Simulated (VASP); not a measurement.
# Zn2O (P3m1) in VASP: single point with PBE

Aim: the single point of Zn2O with PBE.

Everything below comes from runs of VASP 6.6.1. Logs are shortened: lines on timing, memory, paths and dates and some standing lists are left out, and cuts for length are marked.

**1. The cell of the first run**

Symmetry: P3m1, No. 156, trigonal system. The conventional cell has a = 3.194 Å, b = 3.194 Å, c = 9.426 Å, α = 90.00°, β = 90.00°, γ = 120.00°. Within 2.6 Å of Zn (site symmetry 3m) lie 4 O at 1.96 to 1.99 Å. Zn (site symmetry 3m) has 3 O at 2.03 Å and 3 Zn at 2.79 Å within 2.8 Å. Within 2.6 Å of Zn (site symmetry 3m) lie 1 O at 1.96 Å and 3 Zn at 2.58 Å. Within 3.4 Å of Zn (site symmetry 3m) lie 12 Zn at 2.58 to 3.19 Å and 1 O at 2.95 Å. Within 2.6 Å of O (site symmetry 3m) lie 4 Zn at 1.96 to 1.99 Å. O (site symmetry 3m) has 4 Zn at 1.96 to 2.03 Å within 2.6 Å.

**2. Single point, PBE**

Contents of INCAR:

```
SYSTEM = Zn2O
ALGO = Normal ; EDIFF = 1E-6
ENCUT = 600 ; GGA = PE
GGA_COMPAT = .False. ; ISIF = 2
ISMEAR = 0 ; LASPH = .True.
LCHARG = .True. ; LELF = .True.
LREAL = .False. ; LVHAR = .True.
LWAVE = .False. ; NBANDS = 39
NELM = 120 ; PREC = Accurate
SIGMA = 0.1
```

Contents of KPOINTS:

```
k-points
0
Gamma
  6 6 2
  0 0 0
```

Contents of POSCAR:

```
Zn2O
1.0
    3.1936435085      0.0000000000      0.0000000000
   -1.5968217542      2.7657764090      0.0000000000
    0.0000000000      0.0000000000      9.4264263850
Zn O
4 2
Direct
    0.3333333333      0.6666666667      0.2716458225
    0.6666666667      0.3333333333      0.5697312621
    0.0000000000      0.0000000000      0.9836959305
    0.3333333333      0.6666666667      0.7923600887
    0.0000000000      0.0000000000      0.1918078148
    0.3333333333      0.6666666667      0.4797590815
```

Potentials or basis: VASP PAW PBE potentials, release 64 (Zn, O).

Launch:

```bash
cat potpaw_PBE.64/Zn/POTCAR potpaw_PBE.64/O/POTCAR > POTCAR
mpirun -np 1 vasp_std > vasp.out
```

OUTCAR:

```text
SYSTEM = Zn2O
   EDIFF = 1E-6
   ENCUT = 600
   GGA = PE
   ISIF = 2
   ISMEAR = 0
   LASPH = .True.
   LREAL = .False.
   NELM = 120
   PREC = Accurate

 ion  position               nearest neighbor table
   1  0.333  0.667  0.272-   6 1.96   5 1.99   5 1.99   5 1.99
   2  0.667  0.333  0.570-   6 2.03   6 2.03   6 2.03   4 2.79   4 2.79   4 2.79
   3  0.000  0.000  0.984-   5 1.96   4 2.58   4 2.58   4 2.58
   4  0.333  0.667  0.792-   3 2.58   3 2.58   3 2.58   2 2.79   2 2.79   2 2.79
   5  0.000  0.000  0.192-   3 1.96   1 1.99   1 1.99   1 1.99
   6  0.333  0.667  0.480-   1 1.96   2 2.03   2 2.03   2 2.03

  LATTYP: Found a hexagonal cell.
 ALAT       =     3.1936435085
 C/A-ratio  =     2.9516213566

  Lattice vectors:

 A1 = (   3.1936435085,   0.0000000000,   0.0000000000)
 A2 = (  -1.5968217542,   2.7657764090,   0.0000000000)
 A3 = (   0.0000000000,   0.0000000000,   9.4264263850)

Analysis of symmetry for initial positions (statically):
=====================================================================
 Subroutine PRICEL returns:
 Original cell was already a primitive cell.

 Routine SETGRP: Setting up the symmetry group for a
 hexagonal supercell.

 Subroutine GETGRP returns: Found  6 space group operations
 (whereof  6 operations were pure point group operations)
 out of a pool of 24 trial point group operations.

The static configuration has the point symmetry C_3v.

Analysis of symmetry for dynamics (positions and initial velocities):
=====================================================================
 Subroutine PRICEL returns:
 Original cell was already a primitive cell.

 Routine SETGRP: Setting up the symmetry group for a
 hexagonal supercell.

 Subroutine GETGRP returns: Found  6 space group operations
 (whereof  6 operations were pure point group operations)
 out of a pool of 24 trial point group operations.

The dynamic configuration has the point symmetry C_3v.

 Subroutine INISYM returns: Found  6 space group operations
 (whereof  6 operations are pure point group operations),
 and found     1 'primitive' translations

----------------------------------------------------------------------------------------

                                     Primitive cell

  volume of cell :      83.2627

  direct lattice vectors                    reciprocal lattice vectors
     3.193643509  0.000000000  0.000000000     0.313121987  0.180781063  0.000000000
    -1.596821754  2.765776409  0.000000000     0.000000000  0.361562127  0.000000000
     0.000000000  0.000000000  9.426426385     0.000000000  0.000000000  0.106084741

  length of vectors
     3.193643509  3.193643508  9.426426385     0.361562127  0.361562127  0.106084741

  position of ions in fractional coordinates (direct lattice)
     0.333333333  0.666666667  0.271645822
     0.666666667  0.333333333  0.569731262
     0.000000000  0.000000000  0.983695930
     0.333333333  0.666666667  0.792360089
     0.000000000  0.000000000  0.191807815
     0.333333333  0.666666667  0.479759081

  ion indices of the primitive-cell ions
   primitive index   ion index
                 1           1
                 2           2
                 3           3
                 4           4
                 5           5
                 6           6

----------------------------------------------------------------------------------------

 KPOINTS: k-points

Automatic generation of k-mesh.
 Grid dimensions read from file:
 generate k-points for:    6    6    2

 Generating k-lattice:

  Cartesian coordinates                     Fractional coordinates (reciprocal lattice)
     0.052186998  0.030130177  0.000000000     0.166666667  0.000000000  0.000000000
     0.000000000  0.060260354  0.000000000     0.000000000  0.166666667  0.000000000
     0.000000000  0.000000000  0.053042370     0.000000000  0.000000000  0.500000000

  Length of vectors
     0.060260354  0.060260354  0.053042370

  Shift w.r.t. Gamma in fractional coordinates (k-lattice)
     0.000000000  0.000000000  0.000000000

 Subroutine IBZKPT returns following result:
 ===========================================

 Found     14 irreducible k-points:

 Following reciprocal coordinates:
            Coordinates               Weight
  0.000000  0.000000  0.000000      1.000000
  0.166667  0.000000  0.000000      6.000000
  0.333333  0.000000  0.000000      6.000000
  0.500000  0.000000  0.000000      3.000000
  0.166667  0.166667  0.000000      6.000000
  0.333333  0.166667  0.000000     12.000000
  0.333333  0.333333  0.000000      2.000000
  0.000000  0.000000  0.500000      1.000000
  0.166667  0.000000  0.500000      6.000000
  0.333333  0.000000  0.500000      6.000000
  0.500000  0.000000  0.500000      3.000000
  0.166667  0.166667  0.500000      6.000000
  0.333333  0.166667  0.500000     12.000000
  0.333333  0.333333  0.500000      2.000000
   k-points           NKPTS =     14   k-points in BZ     NKDIM =     14   number of bands    NBANDS=     39
   number of dos      NEDOS =    301   number of ions     NIONS =      6
   total plane-waves  NPLWV =  62720
   dimension x,y,z NGX =    28 NGY =   28 NGZ =   80
   dimension x,y,z NGXF=    56 NGYF=   56 NGZF=  160
   ions per type =               4   2
   NGX,Y,Z   is equivalent  to a cutoff of  14.58, 14.58, 14.11 a.u.
   NGXF,Y,Z  is equivalent  to a cutoff of  29.15, 29.15, 28.22 a.u.
 SYSTEM =  Zn2O
   PREC   = accura    normal or accurate (medium, high low for compatibility)
   ISTART =      0    job   : 0-new  1-cont  2-samecut
   ICHARG =      2    charge: 1-file 2-atom 10-const
   ISPIN  =      1    spin polarized calculation?
   LNONCOLLINEAR =      F non collinear calculations
   LSORBIT =      F    spin-orbit coupling
   LASPH  =      T    aspherical Exc in radial PAW
   ENCUT  =  600.0 eV  44.10 Ry    6.64 a.u.   6.38  6.38 18.83*2*pi/ulx,y,z
   NELM   =    120;   NELMIN=  2; NELMDL= -5     # of ELM steps
   EDIFF  = 0.1E-05   stopping-criterion for ELM
   LREAL  =      F    real-space projection
   EDIFFG = 0.1E-04   stopping-criterion for IOM
   NSW    =      0    number of steps for IOM
   IBRION =     -1    ionic relax: 0-MD 1-quasi-New 2-CG
   NFREE  =      0    steps in history (QN), initial steepest desc. (CG)
   ISIF   =      2    stress and relaxation
   ISYM   =      2    0-nonsym 1-usesym 2-fastsym
   POTIM  = 0.5000    time-step for ionic-motion
   TEBEG  =    0.0;   TEEND  =   0.0 temperature during run
   PSTRESS=    0.0 pullay stress
   NELECT =      60.0000    total number of electrons
   NUPDOWN=      -1.0000    fix difference up-down
   EMIN   =  10.00;   EMAX   =-10.00  energy-range for DOS
   EFERMI =   0.00;   METHOD = LEGACY
   ISMEAR =     0;   SIGMA  =   0.10  broadening in eV -4-tet -1-fermi 0-gaus
   EFERMI_NEDOS =   21; number of points for ismear=-14 and -15
   IALGO  =     38    algorithm
   IMIX   =      4    mixing-type and parameters
     AMIX     =   0.40;   BMIX     =  1.00
     AMIX_MAG =   1.60;   BMIX_MAG =  1.00
  volume/ion in A,a.u.               =      13.88        93.65
  Fermi-wavevector in a.u.,A,eV,Ry     =   1.467715  2.773579 29.309496  2.154187
  Thomas-Fermi vector in A             =   2.583299
   LORBIT       =      0    0 simple, 1 ext, 2 COOP (PROOUT), +10 PAW based schemes
   GGA     = PE    functional components
   LHFCALC =     F    Hartree Fock is set to
   AEXX    =    0.0000 exact exchange contribution
   IVDW    =     0    specifies the selected vdW correction
   LEPSILON=     F    determine dielectric tensor
   LRPA    =     F    only Hartree local field effects (RPA)
 non-spin polarized calculation
 Gauss-broadening in eV      SIGMA  =   0.10
  energy-cutoff  :      600.00
  volume of cell :       83.26
 maximum number of plane-waves:      2810
 NGX is ok and might be reduce to    28

 number of electron      59.9999991 magnetization

 Free energy of the ion-electron system (eV)
  ---------------------------------------------------
  ext. energy  EPLUGINS =         0.00000000
  ---------------------------------------------------
  free energy    TOTEN  =       -19.20895292 eV

  energy without entropy =      -19.19691145  energy(sigma->0) =      -19.20293218

 E-fermi :   2.0415     XC(G=0): -10.8456

 val. band max:        1.9782997393   @ k =   0.3333   0.1667   0.0000
 cond. band min:       2.2297685939   @ k =   0.0000   0.0000   0.0000
 fundamental gap:      0.2514688546
 Fermi energy:         2.0415357159

 k-point     1 :       0.0000    0.0000    0.0000
  band No.  band energies     occupation
      1     -17.0339      2.00000
      2     -16.5635      2.00000
      3      -6.1972      2.00000
      4      -5.3969      2.00000
      5      -5.2123      2.00000
      6      -5.0801      2.00000
[... 31 lines left out ...]
     38      13.8045      0.00000
     39      13.8045      0.00000

 k-point     2 :       0.1667    0.0000    0.0000
  band No.  band energies     occupation
      1     -16.9059      2.00000
      2     -16.4609      2.00000
      3      -5.7961      2.00000
      4      -5.3524      2.00000
      5      -5.1481      2.00000
      6      -5.1084      2.00000
[... 31 lines left out ...]
     38      12.2865      0.00000
     39      13.2581      0.00000

 k-point     3 :       0.3333    0.0000    0.0000
  band No.  band energies     occupation
      1     -16.6370      2.00000
      2     -16.2494      2.00000
      3      -5.4563      2.00000
      4      -5.2856      2.00000
      5      -5.2252      2.00000
      6      -5.1009      2.00000
[... 412 lines left out ...]
 k-point    13 :       0.3333    0.1667    0.5000
  band No.  band energies     occupation
      1     -16.4984      2.00000
      2     -16.1417      2.00000
      3      -5.3478      2.00000
      4      -5.2692      2.00000
      5      -5.2124      2.00000
      6      -5.0917      2.00000
[... 31 lines left out ...]
     38      10.0828      0.00000
     39      11.2541      0.00000

 k-point    14 :       0.3333    0.3333    0.5000
  band No.  band energies     occupation
      1     -16.4298      2.00000
      2     -16.0880      2.00000
      3      -5.2820      2.00000
      4      -5.2732      2.00000
      5      -5.1630      2.00000
      6      -4.9550      2.00000
[... 31 lines left out ...]
     38       9.2870      0.00000
     39       9.6153      0.00000

------------------------ aborting loop because EDIFF is reached ----------------------------------------

  FORCE on cell =-STRESS in cart. coord.  units (eV):
  Direction    XX          YY          ZZ          XY          YZ          ZX
  --------------------------------------------------------------------------------------
  -------------------------------------------------------------------------------------
  Total        0.3791552      0.3791552      0.2399263      0.0000000      0.0000000      0.0000000
  in kB        7.2958689      7.2958689      4.6167659      0.0000000      0.0000000      0.0000000
  external PRESSURE =       6.4028346 kB  Pullay stress =       0.0000000 kB

 VOLUME and BASIS-vectors are now :
 -----------------------------------------------------------------------------
  energy-cutoff  :      600.00
  volume of cell :       83.26
      direct lattice vectors                 reciprocal lattice vectors
     3.193643509  0.000000000  0.000000000     0.313121987  0.180781063  0.000000000
    -1.596821754  2.765776409  0.000000000     0.000000000  0.361562127  0.000000000
     0.000000000  0.000000000  9.426426385     0.000000000  0.000000000  0.106084741

 POSITION                                       TOTAL-FORCE (eV/Angst)
 -----------------------------------------------------------------------------------
     -0.00000      1.84385      2.56065         0.000000     -0.000000      0.034356
      1.59682      0.92193      5.37053         0.000000     -0.000000      0.045890
      0.00000      0.00000      9.27274        -0.000000      0.000000     -0.053909
     -0.00000      1.84385      7.46912        -0.000000      0.000000     -0.005456
      0.00000      0.00000      1.80806        -0.000000      0.000000     -0.022866
     -0.00000      1.84385      4.52241         0.000000      0.000000      0.001984
 -----------------------------------------------------------------------------------
    total drift:                               -0.000001     -0.000001     -0.000985

  FREE ENERGIE OF THE ION-ELECTRON SYSTEM (eV)
  ---------------------------------------------------
  free  energy   TOTEN  =       -19.2089529218 eV

  energy  without entropy=      -19.1969114458  energy(sigma->0) =      -19.20293218
```

It took 92 s on 1 thread of Intel Xeon 8481C, shared host; peak memory 0.25 GiB.

Results:

```
Free energy            : -19.2090 eV
Pressure               : 0.6 GPa
Largest force          : 0.054 eV/Å
Band gap on the k mesh : zero (bands 30 and 31 overlap by 0.14 eV)
```

Forces on the atoms (eV/Å):
```
Zn   0.000  0.000  0.034
Zn   0.000  0.000  0.046
Zn   0.000  0.000 -0.054
Zn   0.000  0.000 -0.005
O    0.000  0.000 -0.023
O    0.000  0.000  0.002
```

Stress tensor (GPa, compression positive):
```
0.73 0.00 0.00
0.00 0.73 0.00
0.00 0.00 0.46
```

Caveat: the k points lie up to 0.38 Å⁻¹ apart; semilocal functionals underestimate gaps, and a narrow one can read as zero.

The gap in the log of VASP goes by the Fermi energy; the results here count the filled bands.